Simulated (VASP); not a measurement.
## Pd: single point with LDA

The system is Pd.

```xyz
3
Lattice="4.0049 0.0000 0.0000 0.0000 4.0049 0.0000 0.0000 0.0000 4.0049" Properties=species:S:1:pos:R:3 pbc="T T T"
Pd    2.0025    2.0025    0.0000
Pd    0.0000    2.0025    2.0025
Pd    2.0025    0.0000    2.0025
```

```yaml
Program: VASP 6.6.1
Task: single point
Functional: LDA
Potentials_or_basis: VASP PAW LDA potentials, release 64 (Pd)
Cutoff: 500 eV
k_mesh: 6 × 6 × 6
Occupations: fermi-dirac, width 0.1 eV
Spin: no spin polarisation
```

```json
{
 "Pressure": "-21.5 GPa",
 "Band gap on the k mesh": "zero (band 15 reaches 5.02 eV, above the bottom of band 16 at 4.22 eV)"
}
```

Levels at points of the mesh, in eV from the Fermi level:
| k point | band 11 | band 12 | band 13 | band 14 | band 15 | band 16 | band 17 | band 18 | band 19 | band 20 |
| --- | --- | --- | --- | --- | --- | --- | --- | --- | --- | --- |
| (0.00, 0.00, 0.00) | -0.36 | -0.36 | 0.28 | 0.46 | 0.46 | 0.46 | 4.72 | 4.72 | 4.72 | 9.49 |
| (0.50, 0.00, 0.00) | -1.00 | -0.87 | -0.87 | -0.84 | -0.73 | -0.29 | 0.46 | 7.99 | 7.99 | 10.33 |
| (0.50, 0.50, 0.00) | -1.29 | -1.29 | -1.26 | -0.90 | -0.49 | 0.48 | 2.72 | 2.92 | 2.92 | 11.51 |
| (0.50, 0.50, 0.50) | -0.54 | -0.54 | 0.24 | 0.24 | 0.24 | 1.38 | 3.06 | 3.06 | 3.06 | 6.15 |

It took 49 s on 1 thread of AMD EPYC 7R43 64-Core Processor (Zen 3), with other jobs on the host, peak memory 0.11 GiB.
